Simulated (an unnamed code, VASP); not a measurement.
ZnBrF: VASP beside the unnamed code

```
Zn Br F
1.0
     1.73587    1.00221    5.25421
    -1.73587    1.00221    5.25421
     0.00000   -2.00441    5.25421
Zn Br F
1 1 1
Direct
  0.98536 0.98536 0.98536
  0.74955 0.74955 0.74955
  0.26509 0.26509 0.26509
```

Alike in both runs: functional PBEsol; k mesh 9 × 9 × 9; occupations gaussian, width 0.1 eV; no spin polarisation.

The unnamed code relaxed the structure, and its values are those at the end. VASP's run is a single point on that final structure, the one shown.

|  | VASP | unnamed code |
| --- | --- | --- |
| version | VASP 6.6.1 | unnamed code |
| potentials or method | VASP PAW PBE potentials, release 64 (Zn, Br, F), cutoff 520 eV | scalar-relativistic, plane waves, PAW |
| valence electrons in the cell | 26 | 26 |

```csv
,VASP,unnamed code,unnamed code less VASP
gap on the k mesh at the Fermi level (eV),1.60,1.63,+0.028
least direct gap on the mesh (eV),1.60,1.63,+0.028
pressure (GPa),0.2,0.0,-0.17
rms of the force components (eV/Å),0.016,0.007,-0.0087
```

VASP's potentials were made for PBE, not for PBEsol. With one functional, cell and mesh, what is left measures potentials, basis and numerics.
